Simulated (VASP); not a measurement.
# SnHSeS in VASP: a series of runs, part 2 of 2

VASP 6.6.1. The steps go on from the part before.

### 3 Single point, PBE+D3(BJ), collinear spin

INCAR

```
SYSTEM = SnHSeS
  PREC = Accurate
  ENCUT = 400
  EDIFF = 1E-6
  ISMEAR = 0
  SIGMA = 0.05
  LREAL = .False.
  LASPH = .True.
  NELM = 200
  ALGO = Normal
  ISIF = 2
  LWAVE = .False.
  LCHARG = .False.
  ISPIN = 2
  MAGMOM = 0 0 0 1
  LORBIT = 11
  LDIPOL = .True.
  IDIPOL = 3
  DIPOL = 0.5 0.5 0.338
  GGA = PE
  IVDW = 12
  NBANDS = 26
  GGA_COMPAT = .False.
  NELMDL = -8
```

KPOINTS

```
regular mesh
0
Gamma
  9 9 1
  0 0 0
```

POSCAR

```
SnHSeS
1.0
    3.6702597540      0.0000000000      0.0000000000
   -1.8351298770      3.1785381854      0.0000000000
    0.0000000000      0.0000000000     20.3330043968
Sn S Se H
1 1 1 1
Direct
    0.0000000000      0.0000000000      0.2826327887
    0.3333333333      0.6666666667      0.3606453947
    0.3333333333      0.6666666667      0.1967244939
    1.2222222222     -0.2222222222      0.5135986888
```

Potentials or basis: VASP PAW PBE potentials, release 64 (Sn_d, S, Se, H).

Command:

```
> cat potpaw_PBE.64/Sn_d/POTCAR potpaw_PBE.64/S/POTCAR potpaw_PBE.64/Se/POTCAR potpaw_PBE.64/H/POTCAR > POTCAR
> mpirun -np 1 vasp_std > vasp.out
```

Wall time 11 min (1 thread of Oxide Virtual Turin-like, shared host); peak memory 0.41 GiB.

It converged, with:

```yaml
Free_energy: -13.5603 eV
Largest_force: 0.019 eV/Å
Band_gap_on_the_k_mesh: 0.22 eV (least direct gap 0.57 eV)
Net_moment: 1.00 μB per cell
Site_moments: Sn +0.00; S +0.01; Se +0.01; H +0.38 μB
Valence_electrons_inside_the_program's_atomic_spheres: Sn 12.12; S 3.67; Se 3.81; H 0.38
Dispersion_energy_per_atom: -0.193 eV
```

Forces in eV/Å, atoms in the order of the input:
```
Sn   0.000  0.000  0.006
S    0.015 -0.009  0.008
Se  -0.006  0.004 -0.008
H   -0.009  0.005 -0.006
```

Levels at points of the mesh, in eV from the valence-band top:
Spin up:
```tsv
k point	band 12	band 13	band 14	band 15	band 16	band 17
(0.00, 0.00, 0.00)	-1.21	0.00	0.00	0.66	3.92	4.39
```
Spin down:
```tsv
k point	band 10	band 11	band 12	band 13	band 14	band 15	band 16	band 17
(0.00, 0.00, 0.00)	-1.20	-1.20	0.00	0.00	0.57	3.36	4.00	4.39
```

Caveat: spin-orbit coupling is left out, which moves the levels of the heavy elements.

### 4 Single point, PBE+D3(BJ), collinear spin

INCAR

```
SYSTEM = SnHSeS
PREC = Accurate
ENCUT = 400
EDIFF = 1E-6
ISMEAR = 0
SIGMA = 0.05
LREAL = .FALSE.
LASPH = .TRUE.
NELM = 200
ALGO = Normal
ISIF = 2
LWAVE = .FALSE.
LCHARG = .FALSE.
ISPIN = 2
MAGMOM = 0 0 0 1
LORBIT = 11
LDIPOL = .TRUE.
IDIPOL = 3
DIPOL = 0.5 0.5 0.296
GGA = PE
IVDW = 12
NBANDS = 26
GGA_COMPAT = .FALSE.
NELMDL = -8
```

KPOINTS

```
Automatic mesh
0
G
  9 9 1
  0 0 0
```

POSCAR, as its differences from that of step 3:

```diff
@@ -11,2 +11,2 @@
     0.3333333333      0.6666666667      0.1967244939
-    1.2222222222     -0.2222222222      0.5135986888
+    1.1111111111     -0.1111111111      0.3458910577
```

Potentials or basis: VASP PAW PBE potentials, release 64 (Sn_d, S, Se, H).

Command:

```
> cat potpaw_PBE.64/Sn_d/POTCAR potpaw_PBE.64/S/POTCAR potpaw_PBE.64/Se/POTCAR potpaw_PBE.64/H/POTCAR > POTCAR
> mpirun -np 1 vasp_std > vasp.out
```

OUTCAR:

```text
SYSTEM = SnHSeS
   PREC = Accurate
   ENCUT = 400
   EDIFF = 1E-6
   ISMEAR = 0
   LREAL = .FALSE.
   LASPH = .TRUE.
   NELM = 200
   ISIF = 2
   ISPIN = 2
   LORBIT = 11
   GGA = PE
   IVDW = 12
   NELMDL = -8
 IVDW          = 12

 ion  position               nearest neighbor table
   1  0.000  0.000  0.283-   4 1.47   2 2.65   2 2.65   2 2.65   3 2.75   3 2.75   3 2.75
   2  0.333  0.667  0.361-   4 1.44   1 2.65   1 2.65   1 2.65
   3  0.333  0.667  0.197-   1 2.75   1 2.75   1 2.75
   4  0.111  0.889  0.346-   2 1.44   1 1.47
[... 1590 lines left out ...]
     3.670259754  0.000000000  0.000000000     0.272460280  0.157305016  0.000000000
    -1.835129877  3.178538185  0.000000000     0.000000000  0.314610032  0.000000000
     0.000000000  0.000000000 20.333004397     0.000000000  0.000000000  0.049181123

 POSITION                                       TOTAL-FORCE (eV/Angst)
 -----------------------------------------------------------------------------------
      0.00000      0.00000      5.74677        -3.958376      2.285369     -9.291526
     -0.00000      2.11903      7.33300         1.436467     -0.829345      3.078128
     -0.00000      2.11903      4.00000        -0.035216      0.020332      0.323867
     -1.22342      2.82537      7.03300         2.557125     -1.476357      5.889531
 -----------------------------------------------------------------------------------
    total drift:                               -0.000085      0.000049     -0.000837

  FREE ENERGIE OF THE ION-ELECTRON SYSTEM (eV)
  ---------------------------------------------------
  free  energy   TOTEN  =       -12.6745115408 eV

  energy  without entropy=      -12.6733732919  energy(sigma->0) =      -12.67394242

 vacuum level on the upper side and lower side of the slab         3.280         3.505

 total charge

# of ion       s       p       d       tot
------------------------------------------
    1        1.226   1.123  10.146  12.495
    2        1.380   2.354   0.000   3.735
    3        1.491   2.283   0.029   3.802
    4        0.631   0.064   0.000   0.695
--------------------------------------------------
tot          4.728   5.824  10.175  20.727

 magnetization (x)

# of ion       s       p       d       tot
------------------------------------------
    1       -0.000  -0.000   0.000  -0.000
    2       -0.000  -0.000   0.000  -0.000
    3       -0.000  -0.000   0.000  -0.000
    4        0.000  -0.000   0.000   0.000
--------------------------------------------------
tot         -0.000  -0.000   0.000  -0.000
```

OSZICAR:

```text
N       E                     dE             d eps       ncg     rms          rms(c)
DAV:   1     0.180482205579E+03    0.18048E+03   -0.10220E+04  2848   0.721E+02
DAV:   2     0.116600170008E+02   -0.16882E+03   -0.16090E+03  3182   0.193E+02
DAV:   3    -0.102831952303E+02   -0.21943E+02   -0.21681E+02  3382   0.821E+01
[... 21 lines left out ...]
DAV:  25    -0.118396169100E+02   -0.29704E-04   -0.20354E-06  2670   0.388E-03    0.119E-03
DAV:  26    -0.118396302508E+02   -0.13341E-04   -0.82628E-07  2446   0.259E-03    0.703E-04
DAV:  27    -0.118396404198E+02   -0.10169E-04   -0.64744E-07  2364   0.196E-03    0.496E-04
DAV:  28    -0.118396433878E+02   -0.29680E-05   -0.17217E-07  2348   0.108E-03    0.271E-04
DAV:  29    -0.118396437204E+02   -0.33263E-06   -0.39516E-08  2244   0.631E-04
   1 F= -.12674512E+02 E0= -.12673942E+02  d E =-.113825E-02  mag=    -0.0000
```

Run time: 7.2 min. Hardware: 1 thread of Oxide Virtual Turin-like, shared host; peak memory 0.41 GiB.

What came out:

```yaml
Free_energy: -12.6745 eV
Largest_force: 10.355 eV/Å
Net_moment: 0.00 μB per cell
Valence_electrons_inside_the_program's_atomic_spheres: Sn 12.49; S 3.73; Se 3.80; H 0.69
Dispersion_energy_per_atom: -0.209 eV
```

Forces in eV/Å, atoms in the order of the input:
```
Sn  -3.958  2.285 -9.292
S    1.436 -0.829  3.078
Se  -0.035  0.020  0.324
H    2.557 -1.476  5.890
```

Levels at points of the mesh, in eV from the Fermi level:
Spin up:
| k point | band 10 | band 11 | band 12 | band 13 | band 14 | band 15 | band 16 | band 17 | band 18 | band 19 |
| --- | --- | --- | --- | --- | --- | --- | --- | --- | --- | --- |
| (0.00, 0.00, 0.00) | -2.49 | -2.09 | -0.87 | -0.23 | -0.18 | 1.86 | 3.43 | 3.66 | 4.62 | 5.16 |
Spin down:
| k point | band 10 | band 11 | band 12 | band 13 | band 14 | band 15 | band 16 | band 17 | band 18 | band 19 |
| --- | --- | --- | --- | --- | --- | --- | --- | --- | --- | --- |
| (0.00, 0.00, 0.00) | -2.49 | -2.09 | -0.87 | -0.23 | -0.18 | 1.86 | 3.43 | 3.66 | 4.62 | 5.14 |

Caveat: spin-orbit coupling is left out, which moves the levels of the heavy elements.

### 5 Single point, PBE+D3(BJ), collinear spin

INCAR

```
PREC = Accurate
ENCUT = 400
EDIFF = 1E-6
ISMEAR = 0
SIGMA = 0.05
LREAL = False
LASPH = True
NELM = 200
ALGO = Normal
ISIF = 2
LWAVE = False
LCHARG = True
ISPIN = 2
MAGMOM = 0 0 0 1
LORBIT = 11
LDIPOL = True
IDIPOL = 3
DIPOL = 0.5 0.5 0.308
GGA = PE
IVDW = 12
LELF = True
LVHAR = True
LVACPOTAV = True
NBANDS = 26
GGA_COMPAT = False
NELMDL = -8
```

KPOINTS

```
regular mesh
0
Gamma
  9 9 1
```

POSCAR, as its differences from that of step 4:

```diff
@@ -11,2 +11,2 @@
     0.3333333333      0.6666666667      0.1967244939
-    1.1111111111     -0.1111111111      0.3458910577
+    1.1111111111     -0.1111111111      0.3906458801
```

Command:

```
> cat potpaw_PBE.64/Sn_d/POTCAR potpaw_PBE.64/S/POTCAR potpaw_PBE.64/Se/POTCAR potpaw_PBE.64/H/POTCAR > POTCAR
> mpirun -np 1 vasp_std > vasp.out
```

Wall time 6.5 min (1 thread of Oxide Virtual Turin-like, shared host); peak memory 0.41 GiB.

It converged, with:

```
Free energy                                           : -14.7271 eV
Largest force                                         : 3.938 eV/Å
Net moment                                            : 0.00 μB per cell
Valence electrons inside the program's atomic spheres : Sn 12.25; S 3.69; Se 3.79; H 0.49
Dispersion energy per atom                            : -0.204 eV
```

Forces on the atoms (eV/Å):
```
Sn  -0.046  0.027 -3.620
S   -1.804  1.041  3.342
Se   0.084 -0.049 -0.233
H    1.766 -1.019  0.510
```

Levels at points of the mesh, in eV from the Fermi level:
Spin up:
```csv
k point,band 10,band 11,band 12,band 13,band 14,band 15,band 16,band 17,band 18,band 19
"(0.00, 0.00, 0.00)",-2.62,-2.35,-0.64,-0.05,-0.04,2.17,3.78,3.91,4.03,5.05
```
Spin down:
```
           k point  band 11  band 12  band 13  band 14  band 15  band 16  band 17  band 18
(0.00, 0.00, 0.00)    -2.35    -0.64    -0.05    -0.04     2.17     3.78     3.91     4.03
```

Caveat: spin-orbit coupling is left out, which moves the levels of the heavy elements.

### 6 Summary

```csv
cell,gap on the mesh (eV),moment (μB),largest force (eV/Å)
"as given, atomic positions A",none,0.69,2.20
"as given, atomic positions B",0.22,1.00,0.02
"as given, atomic positions C",none,0.00,10.35
"as given, atomic positions D",none,0.00,3.94
```

Alike in all rows: task single point; level PBE+D3(BJ); potentials or basis VASP PAW PBE potentials, release 64 (Sn_d, S, Se, H); spin collinear; k mesh 9 × 9 × 1; cutoff (eV) 400; smearing gaussian 0.05 eV.

Caveats: spin-orbit coupling is left out, which moves the levels of the heavy elements; a moment this small can come from the mesh or the smearing (at least some runs).

Absolute energies hang on the potentials; compare differences alone.
